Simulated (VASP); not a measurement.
AgBr:

```xyz
2
Lattice="0.0000 2.8702 2.8702 2.8702 0.0000 2.8702 2.8702 2.8702 0.0000" Properties=species:S:1:pos:R:3 pbc="T T T"
Ag    0.0000    0.0000    0.0000
Br    2.8702    2.8702    2.8702
```

Base run:

| Item | Value |
| --- | --- |
| Program | VASP 6.6.1 |
| Functional | BLYP |
| Dispersion | D4 |
| Potentials or basis | VASP PAW PBE potentials, release 64 (Ag, Br) |
| Cutoff | 500 eV |
| k mesh | 8 × 8 × 8 |
| Occupations | fermi-dirac, width 0.05 eV |
| Spin | no spin polarisation |

Its results: band gap on the k mesh 0.75 eV (least direct gap 2.65 eV); pressure 1.3 GPa.

Task: After a change of settings the same cell gave: band gap on the k mesh 0.50 eV (least direct gap 2.45 eV); pressure -3.0 GPa. Which change was it?
A. functional from BLYP to PBEsol
B. functional from BLYP to RPBE; dispersion from D4 to none
C. functional from BLYP to SVWN5; dispersion from D4 to none

Result: A.

PBEsol binds more tightly than BLYP, so the same cell stands under less pressure.

Caveats: semilocal functionals underestimate gaps, and a narrow one can read as zero; the PAW data sets were made with another functional, which shifts forces and pressure a little; the cell stands under tension (at least some runs).

Wall time of the runs with 2 atoms in the input: SVWN5 single point, 34 s; RPBE single point, 37 s; PBEsol+D4 single point, 40 s; BLYP+D4 single point, 53 s. They ran on one MPI rank of Intel Xeon 8259CL. Launch command: `mpirun -np 1 vasp_std > vasp.out`. Each time covers all that its run computed. The hosts were shared with other jobs, which can slow a run.
